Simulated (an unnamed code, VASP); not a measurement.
# V: VASP beside the unnamed code

Contents of INCAR:

```
SYSTEM = V
  PREC = Accurate
  ENCUT = 520
  EDIFF = 1E-6
  ISMEAR = -1
  SIGMA = 0.05
  LREAL = .False.
  LASPH = .True.
  NELM = 150
  ALGO = Normal
  ISIF = 2
  LWAVE = .False.
  LCHARG = .True.
  ISPIN = 2
  MAGMOM = 1.5
  LORBIT = 11
  LMAXMIX = 4
  GGA = PE
  LELF = .True.
  LVHAR = .True.
  NBANDS = 16
```

File KPOINTS:

```
Automatic mesh
0
Gamma
  16 16 16
  0 0 0
```

Contents of POSCAR:

```
V
1.0
    0.0000000000      1.9106618673      1.9106618673
    1.9106618673      0.0000000000      1.9106618673
    1.9106618673      1.9106618673      0.0000000000
V
1
Direct
    0.0000000000      0.0000000000      0.0000000000
```

Input for the unnamed code:

```yaml
crystal:
  lattice:
    - [0.0, 1.9106618673, 1.9106618673]
    - [1.9106618673, 0.0, 1.9106618673]
    - [1.9106618673, 1.9106618673, 0.0]
  atoms:
    - { symbol: V, position: [0.0, 0.0, 0.0], spin: 1.5 }
magnetization:
  spin_polarized: true
kpoints:
  mp_grid: { grid: [16, 16, 16] }
scf:
  occupations: { method: fermi_dirac, width: 0.05 }
hamiltonian:
  xc: pbe
  pseudopotentials: { kind: all_electron, lapw: { basis_error: 0.001 } }
output:
  forces: true
  stress: true
  eigenvalues: true
```

Change from the starting cell: volume scaled by 1.025.

Alike in both runs: task single point; functional PBE; k mesh 16 × 16 × 16; occupations fermi-dirac, width 0.05 eV; collinear spin.

```csv
,VASP,unnamed code
version,VASP 6.6.1,unnamed code
potentials or method,"VASP PAW PBE potentials, release 64 (V_sv), cutoff 520 eV","all-electron LAPW, scalar-relativistic"
```

The unnamed code gave:

- pressure (GPa): -0.6
- net moment per atom (μB): 0.00

Estimate VASP's values.

pressure (GPa): -0.4; net moment per atom (μB): 0.00.

The unnamed code ran all-electron here, and VASP with PAW potentials. The unnamed code's warnings: seeded moment not kept.

Time and hardware:

- unnamed code: 18 s of wall time on 1 thread of an Intel Xeon 6975P-C (Granite Rapids), started by `dft run input.yaml --threads 1 --pin off --max-ram 3072MiB --backend cpu --events-out ev --progress --plain --runs-dir out`.

Each run was timed once on a host shared with other jobs, which can slow it. A run may also have computed things that aren't shown. The unnamed code was a development build.
